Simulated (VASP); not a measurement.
Set up this calculation in VASP 6.6.1, as the native input.

```yaml
Task: single point
Functional: PBE
Dispersion: D3(BJ)
Potentials_or_basis: VASP PAW PBE potentials, release 64 (H)
Cutoff: 400 eV
k_mesh: 2 × 3 × 1
Occupations: gaussian, width 0.05 eV
Spin: no spin polarisation
Dipole_correction: yes
Further_INCAR_settings: ALGO = Normal; EDIFF = 1e-06; NBANDS = 8; NELMDL = -8
```

The structure of H2 lies in POSCAR:

```
H
1.0
    8.2894552880      0.0000000000      0.0000000000
    0.0000000000      5.8615300465      0.0000000000
    0.0000000000      0.0000000000     24.2170914660
H
2
Direct
    0.8396301795      1.0666929306      0.6511571247
    0.8396458467      0.9371489120      0.6514022624
```

The input as run:

INCAR

```
PREC = Accurate
ENCUT = 400
EDIFF = 1E-6
ISMEAR = 0
SIGMA = 0.05
LREAL = False
LASPH = True
NELM = 120
ALGO = Normal
ISIF = 2
LWAVE = False
LCHARG = False
LDIPOL = True
IDIPOL = 3
DIPOL = 0.5 0.5 0.651
GGA = PE
IVDW = 12
NBANDS = 8
GGA_COMPAT = False
NELMDL = -8
```

KPOINTS

```
Automatic mesh
0
Gamma
  2 3 1
```

Potentials or basis: VASP PAW PBE potentials, release 64 (H).

Launch:

```bash
$ cat potpaw_PBE.64/H/POTCAR > POTCAR
$ mpirun -np 1 vasp_std > vasp.out
```

Results of the run:

```
Largest force                   : 0.286 eV/Å
Gap between the frontier levels : 10.06 eV (least direct gap 10.07 eV)
Dispersion energy per atom      : -0.001 eV
```

It took 83 s on 1 thread of Intel Xeon 8259CL (shared host), peak memory 0.63 GiB.
